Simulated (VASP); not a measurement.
A run of VASP 6.6.1 is set up as follows.

Contents of INCAR:

```
ALGO     = Normal         # electronic algorithm
EDIFF    = 1E-6           # SCF threshold, eV
ENCUT    = 500            # plane-wave cutoff, eV
GGA      = CA             # functional
GGA_COMPAT= F            
ISIF     = 2              # what is computed and relaxed
ISMEAR   = 0              # smearing method
LASPH    = T              # aspherical terms in the spheres
LCHARG   = F              # write CHGCAR
LREAL    = F              # projectors in reciprocal space
LWAVE    = F              # write WAVECAR
NBANDS   = 13             # bands
NELM     = 120            # most SCF steps
PREC     = Accurate       # precision mode
SIGMA    = 0.1            # smearing width, eV
```

File KPOINTS:

```
k-points
0
Gamma
  14 14 14
```

The input POSCAR:

```
Pb
1.0
    0.0000000000      2.4410409179      2.4410409179
    2.4410409179      0.0000000000      2.4410409179
    2.4410409179      2.4410409179      0.0000000000
Pb
1
Direct
    0.0000000000      0.0000000000      0.0000000000
```

Potentials or basis: VASP PAW LDA potentials, release 64 (Pb_d).

Command:

```bash
$ cat potpaw_LDA.64/Pb_d/POTCAR > POTCAR
$ mpirun -np 1 vasp_std > vasp.out
```

Task: What does it give for the band gap on the k mesh?

Result: Zero (bands 7 and 8 overlap by 9.31 eV).

Task: Estimate the pressure.

Result: 0.1 GPa.

Caveat: spin-orbit coupling is left out, which moves the levels of the heavy elements.

Time and hardware: the LDA single point behind this took 33 s (wall time) on one MPI rank of Intel Xeon 8481C. The host was shared with other jobs.
